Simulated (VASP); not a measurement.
# Si2Ge (P3m1) in VASP: a series of runs

Aim: see how the results for Si2Ge move with the level of theory and the settings. Levels: PBE, r2SCAN. Tasks: single point.

Everything below comes from runs of VASP 6.6.1. Logs are shortened: lines on timing, memory, paths and dates and some standing lists are left out, and cuts for length are marked.

## Step 1: The cell of the first run

Symmetry: P3m1, No. 156, trigonal system. The conventional cell has a = 3.897 Å, b = 3.897 Å, c = 9.543 Å, α = 90.00°, β = 90.00°, γ = 120.00°. Si (site symmetry 3m) has 3 Si at 2.38 Å and 1 Ge at 2.41 Å within 3.1 Å. Within 3.1 Å of Si (site symmetry 3m) lie 1 Si at 2.35 Å and 3 Ge at 2.39 Å. Si (site symmetry 3m) has 4 Ge at 2.39 to 2.40 Å within 3.2 Å. Within 3.1 Å of Si (site symmetry 3m) lie 4 Si at 2.35 to 2.38 Å. Within 3.2 Å of Ge (site symmetry 3m) lie 4 Si at 2.39 to 2.40 Å. Ge (site symmetry 3m) has 4 Si at 2.39 to 2.41 Å within 3.2 Å.

## Step 2: Single point, PBE

INCAR reads:

```
ALGO = Normal ; EDIFF = 1E-6
ENCUT = 520 ; GGA = PE
ISIF = 2 ; ISMEAR = -1
LASPH = True ; LCHARG = False
LREAL = False ; LWAVE = False
NBANDS = 31 ; NELM = 100
PREC = Accurate ; SIGMA = 0.02
```

KPOINTS reads:

```
k-points
0
Gamma
  12 12 4
```

POSCAR reads:

```
Si2Ge
1.0
    3.8969368921      0.0000000000      0.0000000000
   -1.9484684460      3.3748463455      0.0000000000
    0.0000000000      0.0000000000      9.5430829703
Si Ge
4 2
Direct
    0.0000000000      0.0000000000     -0.0034274485
    0.6666666667      0.3333333333      0.6699078410
    0.3333333333      0.6666666667      0.3334685265
    0.6666666667      0.3333333333      0.9165511053
    0.3333333333      0.6666666667      0.5847586951
    0.0000000000      0.0000000000      0.2487412805
```

Potentials or basis: VASP PAW PBE potentials, release 64 (Si, Ge_d).

The run is started by

```sh
> cat potpaw_PBE.64/Si/POTCAR potpaw_PBE.64/Ge_d/POTCAR > POTCAR
> mpirun -np 1 vasp_std > vasp.out
```

OUTCAR:

```text
EDIFF = 1E-6
   ENCUT = 520
   GGA = PE
   ISIF = 2
   ISMEAR = -1
   LASPH = True
   LREAL = False
   NELM = 100
   PREC = Accurate

 ion  position               nearest neighbor table
   1  0.000  0.000  0.997-   4 2.38   4 2.38   4 2.38   6 2.41
   2  0.667  0.333  0.670-   4 2.35   5 2.39   5 2.39   5 2.39
   3  0.333  0.667  0.333-   6 2.39   6 2.39   6 2.39   5 2.40
   4  0.667  0.333  0.917-   2 2.35   1 2.38   1 2.38   1 2.38
   5  0.333  0.667  0.585-   2 2.39   2 2.39   2 2.39   3 2.40
   6  0.000  0.000  0.249-   3 2.39   3 2.39   3 2.39   1 2.41

  LATTYP: Found a hexagonal cell.
 ALAT       =     3.8969368921
 C/A-ratio  =     2.4488677221

  Lattice vectors:

 A1 = (   3.8969368921,   0.0000000000,   0.0000000000)
 A2 = (  -1.9484684460,   3.3748463455,   0.0000000000)
 A3 = (   0.0000000000,   0.0000000000,   9.5430829703)

Analysis of symmetry for initial positions (statically):
=====================================================================
 Subroutine PRICEL returns:
 Original cell was already a primitive cell.

 Routine SETGRP: Setting up the symmetry group for a
 hexagonal supercell.

 Subroutine GETGRP returns: Found  6 space group operations
 (whereof  6 operations were pure point group operations)
 out of a pool of 24 trial point group operations.

The static configuration has the point symmetry C_3v.

Analysis of symmetry for dynamics (positions and initial velocities):
=====================================================================
 Subroutine PRICEL returns:
 Original cell was already a primitive cell.

 Routine SETGRP: Setting up the symmetry group for a
 hexagonal supercell.

 Subroutine GETGRP returns: Found  6 space group operations
 (whereof  6 operations were pure point group operations)
 out of a pool of 24 trial point group operations.

The dynamic configuration has the point symmetry C_3v.

 Subroutine INISYM returns: Found  6 space group operations
 (whereof  6 operations are pure point group operations),
 and found     1 'primitive' translations

----------------------------------------------------------------------------------------

                                     Primitive cell

  volume of cell :     125.5065

  direct lattice vectors                    reciprocal lattice vectors
     3.896936892  0.000000000  0.000000000     0.256611802  0.148154893  0.000000000
    -1.948468446  3.374846345  0.000000000     0.000000000  0.296309786  0.000000000
     0.000000000  0.000000000  9.543082970     0.000000000  0.000000000  0.104787939

  length of vectors
     3.896936892  3.896936892  9.543082970     0.296309786  0.296309786  0.104787939

  position of ions in fractional coordinates (direct lattice)
     0.000000000  0.000000000  0.996572552
     0.666666667  0.333333333  0.669907841
     0.333333333  0.666666667  0.333468526
     0.666666667  0.333333333  0.916551105
     0.333333333  0.666666667  0.584758695
     0.000000000  0.000000000  0.248741280

  ion indices of the primitive-cell ions
   primitive index   ion index
                 1           1
                 2           2
                 3           3
                 4           4
                 5           5
                 6           6

----------------------------------------------------------------------------------------

 KPOINTS: k-points

Automatic generation of k-mesh.
 Grid dimensions read from file:
 generate k-points for:   12   12    4

 Generating k-lattice:

  Cartesian coordinates                     Fractional coordinates (reciprocal lattice)
     0.021384317  0.012346241  0.000000000     0.083333333  0.000000000  0.000000000
     0.000000000  0.024692482  0.000000000     0.000000000  0.083333333  0.000000000
     0.000000000  0.000000000  0.026196985     0.000000000  0.000000000  0.250000000

  Length of vectors
     0.024692482  0.024692482  0.026196985

  Shift w.r.t. Gamma in fractional coordinates (k-lattice)
     0.000000000  0.000000000  0.000000000

 Subroutine IBZKPT returns following result:
 ===========================================

 Found     69 irreducible k-points:

 Following reciprocal coordinates:
            Coordinates               Weight
  0.000000  0.000000  0.000000      1.000000
  0.083333 -0.000000  0.000000      6.000000
  0.166667 -0.000000  0.000000      6.000000
  0.250000  0.000000  0.000000      6.000000
  0.333333  0.000000  0.000000      6.000000
  0.416667 -0.000000  0.000000      6.000000
[... 16 lines left out ...]
  0.166667 -0.000000  0.250000      6.000000
  0.000000  0.166667  0.250000      6.000000
 [... further k-points ...]
   k-points           NKPTS =     69   k-points in BZ     NKDIM =     69   number of bands    NBANDS=     31
   number of dos      NEDOS =    301   number of ions     NIONS =      6
   total plane-waves  NPLWV =  64800
   dimension x,y,z NGX =    30 NGY =   30 NGZ =   72
   dimension x,y,z NGXF=    60 NGYF=   60 NGZF=  144
   ions per type =               4   2
   NGX,Y,Z   is equivalent  to a cutoff of  12.80, 12.80, 12.54 a.u.
   NGXF,Y,Z  is equivalent  to a cutoff of  25.60, 25.60, 25.09 a.u.
 SYSTEM =  unknown system
   PREC   = accura    normal or accurate (medium, high low for compatibility)
   ISTART =      0    job   : 0-new  1-cont  2-samecut
   ICHARG =      2    charge: 1-file 2-atom 10-const
   ISPIN  =      1    spin polarized calculation?
   LNONCOLLINEAR =      F non collinear calculations
   LSORBIT =      F    spin-orbit coupling
   LASPH  =      T    aspherical Exc in radial PAW
   ENCUT  =  520.0 eV  38.22 Ry    6.18 a.u.   7.25  7.25 17.74*2*pi/ulx,y,z
   NELM   =    100;   NELMIN=  2; NELMDL= -5     # of ELM steps
   EDIFF  = 0.1E-05   stopping-criterion for ELM
   LREAL  =      F    real-space projection
   EDIFFG = 0.1E-04   stopping-criterion for IOM
   NSW    =      0    number of steps for IOM
   IBRION =     -1    ionic relax: 0-MD 1-quasi-New 2-CG
   NFREE  =      0    steps in history (QN), initial steepest desc. (CG)
   ISIF   =      2    stress and relaxation
   ISYM   =      2    0-nonsym 1-usesym 2-fastsym
   POTIM  = 0.5000    time-step for ionic-motion
   TEBEG  =    0.0;   TEEND  =   0.0 temperature during run
   PSTRESS=    0.0 pullay stress
   NELECT =      44.0000    total number of electrons
   NUPDOWN=      -1.0000    fix difference up-down
   EMIN   =  10.00;   EMAX   =-10.00  energy-range for DOS
   EFERMI =   0.00;   METHOD = LEGACY
   ISMEAR =    -1;   SIGMA  =   0.02  broadening in eV -4-tet -1-fermi 0-gaus
   EFERMI_NEDOS =   21; number of points for ismear=-14 and -15
   IALGO  =     38    algorithm
   IMIX   =      4    mixing-type and parameters
     AMIX     =   0.40;   BMIX     =  1.00
     AMIX_MAG =   1.60;   BMIX_MAG =  1.00
  volume/ion in A,a.u.               =      20.92       141.16
  Fermi-wavevector in a.u.,A,eV,Ry     =   1.154349  2.181403 18.130049  1.332521
  Thomas-Fermi vector in A             =   2.290986
   LORBIT       =      0    0 simple, 1 ext, 2 COOP (PROOUT), +10 PAW based schemes
   GGA     = PE    functional components
   LHFCALC =     F    Hartree Fock is set to
   AEXX    =    0.0000 exact exchange contribution
   IVDW    =     0    specifies the selected vdW correction
   LEPSILON=     F    determine dielectric tensor
   LRPA    =     F    only Hartree local field effects (RPA)
 non-spin polarized calculation
  energy-cutoff  :      520.00
  volume of cell :      125.51
 maximum number of plane-waves:      3432
 NGX is ok and might be reduce to    30
   NGX = 15   NGY = 15   NGZ = 35

 number of electron      43.9999988 magnetization

 Free energy of the ion-electron system (eV)
  ---------------------------------------------------
  ext. energy  EPLUGINS =         0.00000000
  ---------------------------------------------------
  free energy    TOTEN  =       -30.60279033 eV

  energy without entropy =      -30.60279033  energy(sigma->0) =      -30.60279033

 E-fermi :   5.8120     XC(G=0):  -9.5955

 val. band max:        5.5330385883   @ k =   0.0000   0.0000   0.0000
 cond. band min:       6.1122177134   @ k =   0.0000   0.4167   0.2500
 fundamental gap:      0.5791791251
 Fermi energy:         5.8120031433

 k-point     1 :       0.0000    0.0000    0.0000
  band No.  band energies     occupation
      1     -18.7444      2.00000
      2     -18.7410      2.00000
      3     -18.7410      2.00000
      4     -18.7353      2.00000
      5     -18.7322      2.00000
      6     -18.7322      2.00000
[... 23 lines left out ...]
     30       8.9467      0.00000
     31       9.2896      0.00000

 k-point     2 :       0.0833   -0.0000    0.0000
  band No.  band energies     occupation
      1     -18.7442      2.00000
      2     -18.7411      2.00000
      3     -18.7405      2.00000
      4     -18.7350      2.00000
      5     -18.7322      2.00000
      6     -18.7317      2.00000
[... 23 lines left out ...]
     30       9.0879      0.00000
     31       9.3165      0.00000

 k-point     3 :       0.1667   -0.0000    0.0000
  band No.  band energies     occupation
      1     -18.7441      2.00000
      2     -18.7410      2.00000
      3     -18.7393      2.00000
      4     -18.7348      2.00000
      5     -18.7316      2.00000
      6     -18.7305      2.00000
[... 23 lines left out ...]
     30       9.6612      0.00000
     31      10.0612      0.00000

 k-point     4 :       0.2500    0.0000    0.0000
  band No.  band energies     occupation
      1     -18.7448      2.00000
      2     -18.7400      2.00000
      3     -18.7378      2.00000
      4     -18.7353      2.00000
      5     -18.7302      2.00000
      6     -18.7288      2.00000
[... 23 lines left out ...]
     30      10.5804      0.00000
     31      10.8258      0.00000

 k-point     5 :       0.3333    0.0000    0.0000
  band No.  band energies     occupation
      1     -18.7458      2.00000
      2     -18.7387      2.00000
      3     -18.7364      2.00000
      4     -18.7360      2.00000
      5     -18.7286      2.00000
      6     -18.7274      2.00000
[... 23 lines left out ...]
     30      10.5300      0.00000
     31      10.9330      0.00000
[... 542 lines left out ...]
     30       9.0920      0.00000
     31       9.3356      0.00000

 k-point    22 :       0.0000    0.0833    0.2500
  band No.  band energies     occupation
      1     -18.7442      2.00000
      2     -18.7411      2.00000
      3     -18.7405      2.00000
      4     -18.7350      2.00000
      5     -18.7322      2.00000
      6     -18.7317      2.00000
[... 23 lines left out ...]
     30       9.1462      0.00000
     31       9.4193      0.00000

 k-point    23 :       0.1667   -0.0000    0.2500
  band No.  band energies     occupation
      1     -18.7441      2.00000
      2     -18.7410      2.00000
      3     -18.7393      2.00000
      4     -18.7348      2.00000
      5     -18.7316      2.00000
      6     -18.7305      2.00000
[... 23 lines left out ...]
     30       9.6836      0.00000
     31       9.7944      0.00000

 k-point    24 :       0.0000    0.1667    0.2500
  band No.  band energies     occupation
      1     -18.7441      2.00000
      2     -18.7410      2.00000
      3     -18.7393      2.00000
      4     -18.7348      2.00000
      5     -18.7316      2.00000
      6     -18.7305      2.00000
[... 23 lines left out ...]
     30       9.8326      0.00000
     31      10.2201      0.00000

 [... further k-points ...]
[... 5 lines left out ...]
  --------------------------------------------------------------------------------------
  -------------------------------------------------------------------------------------
  Total        1.5102063      1.5102063      1.5109729      0.0000000      0.0000000     -0.0000000
  in kB       19.2788355     19.2788355     19.2886204      0.0000000      0.0000000     -0.0000000
  external PRESSURE =      19.2820971 kB  Pullay stress =       0.0000000 kB

 VOLUME and BASIS-vectors are now :
 -----------------------------------------------------------------------------
  energy-cutoff  :      520.00
  volume of cell :      125.51
      direct lattice vectors                 reciprocal lattice vectors
     3.896936892  0.000000000  0.000000000     0.256611802  0.148154893  0.000000000
    -1.948468446  3.374846345  0.000000000     0.000000000  0.296309786  0.000000000
     0.000000000  0.000000000  9.543082970     0.000000000  0.000000000  0.104787939

 POSITION                                       TOTAL-FORCE (eV/Angst)
 -----------------------------------------------------------------------------------
      0.00000      0.00000      9.51037        -0.000000      0.000000     -0.072782
      1.94847      1.12495      6.39299        -0.000000      0.000000      0.074839
     -0.00000      2.24990      3.18232         0.000000      0.000000      0.004809
      1.94847      1.12495      8.74672        -0.000000      0.000000      0.003707
     -0.00000      2.24990      5.58040         0.000000     -0.000000      0.003760
      0.00000      0.00000      2.37376        -0.000000     -0.000000     -0.014333
 -----------------------------------------------------------------------------------
    total drift:                                0.000000     -0.000001     -0.000328

  FREE ENERGIE OF THE ION-ELECTRON SYSTEM (eV)
  ---------------------------------------------------
  free  energy   TOTEN  =       -30.6027903328 eV

  energy  without entropy=      -30.6027903285  energy(sigma->0) =      -30.60279033
```

It took 3.3 min on 1 thread of Intel Xeon Platinum 8488C (Sapphire Rapids), shared host; peak memory 0.38 GiB.

What came out:

* Free energy: -30.6028 eV
* Pressure: 1.9 GPa
* Largest force: 0.075 eV/Å
* Band gap on the k mesh: 0.58 eV (least direct gap 1.23 eV)

Forces in eV/Å, atoms in the order of the input:
```
Si   0.000  0.000 -0.073
Si   0.000  0.000  0.075
Si   0.000  0.000  0.005
Si   0.000  0.000  0.004
Ge   0.000  0.000  0.004
Ge   0.000  0.000 -0.014
```

A k mesh can miss the band edges.

## Step 3: Single point, PBE

This run uses another cell than the first one, of 21.43 Å³/atom.

INCAR reads:

```
SYSTEM = Si2Ge
PREC = Accurate
ENCUT = 520
EDIFF = 1E-6
ISMEAR = -1
SIGMA = 0.02
LREAL = .False.
LASPH = .True.
NELM = 100
ALGO = Normal
ISIF = 2
LWAVE = .False.
LCHARG = .False.
GGA = PE
NBANDS = 31
```

KPOINTS reads:

```
regular mesh
0
Gamma
  12 12 4
  0 0 0
```

POSCAR reads:

```
Si2Ge
1.0
    3.9280530378      0.0000000000      0.0000000000
   -1.9640265189      3.4017937181      0.0000000000
    0.0000000000      0.0000000000      9.6203796963
Si Ge
4 2
Direct
    0.0000000000      0.0000000000     -0.0041476413
    0.6666666667      0.3333333333      0.6706336771
    0.3333333333      0.6666666667      0.3334901864
    0.6666666667      0.3333333333      0.9165429643
    0.3333333333      0.6666666667      0.5851229477
    0.0000000000      0.0000000000      0.2483578657
```

Potentials or basis: VASP PAW PBE potentials, release 64 (Si, Ge_d).

The run is started by

```sh
> cat potpaw_PBE.64/Si/POTCAR potpaw_PBE.64/Ge_d/POTCAR > POTCAR
> mpirun -np 1 vasp_std > vasp.out
```

Run time: 3.1 min. Hardware: 1 thread of Intel Xeon Platinum 8488C (Sapphire Rapids), shared host; peak memory 0.38 GiB.

Results (log left out):

* Free energy: -30.6206 eV
* Pressure: -0.1 GPa
* Band gap on the k mesh: 0.61 eV (least direct gap 1.13 eV)

Forces in eV/Å, atoms in the order of the input:
```
Si   0.000  0.000  0.001
Si   0.000  0.000 -0.001
Si   0.000  0.000 -0.001
Si   0.000  0.000 -0.001
Ge   0.000  0.000  0.002
Ge   0.000  0.000 -0.001
```

Levels at points of the mesh, in eV from the valence-band top:
| k point | band 19 | band 20 | band 21 | band 22 | band 23 | band 24 | band 25 | band 26 |
| --- | --- | --- | --- | --- | --- | --- | --- | --- |
| (0.00, 0.00, 0.00) | -0.95 | -0.04 | 0.00 | 0.00 | 1.13 | 1.25 | 1.95 | 2.47 |
| (0.50, 0.00, 0.00) | -2.85 | -2.82 | -1.88 | -1.76 | 0.66 | 0.83 | 1.86 | 2.00 |
| (0.00, 0.00, 0.50) | -0.57 | -0.57 | -0.38 | -0.38 | 0.98 | 1.81 | 1.84 | 2.95 |
| (0.50, 0.00, 0.50) | -2.68 | -2.51 | -1.28 | -1.27 | 0.92 | 0.97 | 1.23 | 2.66 |

(Continued in part 2 of 2.)
